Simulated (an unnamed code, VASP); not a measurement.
# One calculation of Sn2F, two programs

```
Sn F
1.0
     5.11283    0.00000    0.00000
    -2.55642    4.42784    0.00000
     0.00000    0.00000    2.90371
Sn F
2 1
Cartesian
  2.5564 1.4759 1.4519
  0.0000 2.9519 1.4519
  0.0000 0.0000 0.0000
```

Change from the starting cell: species swapped into the EuGa2 type (P6/mmm, No. 191).

Alike in both runs: functional PBE; k mesh 6 × 6 × 4; occupations gaussian, width 0.1 eV; no spin polarisation.

The unnamed code relaxed the structure, and its values are those at the end. VASP's run is a single point on that final structure, the one shown.

```csv
,VASP,unnamed code
version,VASP 6.6.1,unnamed code
potentials or method,"VASP PAW PBE potentials, release 64 (Sn_d, F)","scalar-relativistic, plane waves, PAW"
plane-wave cutoff (eV),520,420
valence electrons in the cell,35,35
```

```csv
,VASP,unnamed code,unnamed code less VASP
gap on the k mesh at the Fermi level (eV),none,none,-
pressure (GPa),0.0,0.2,+0.18
```

A gap of «none» marks a metal or a gap that the smearing closes.

The k mesh is coarse, so the values compare programs but aren't converged.

Run times:

|  | unnamed code | VASP |
| --- | --- | --- |
| wall time | 45 s | not given |
| run on | 1 thread | 1 core |
| processor | Arm Neoverse V1 | Intel Xeon Platinum 8559C (Emerald Rapids) |
| launch command | `dft run input.yaml --threads 1 --pin off --max-ram 2560MiB --backend cpu --events-out ev --progress --plain --runs-dir out` | `mpirun -np 1 vasp_std > vasp.out` |

Each run was timed once on a host shared with other jobs, which can slow it. The unnamed code's time covers its whole relaxation, of 19 steps. The unnamed code was a development build.
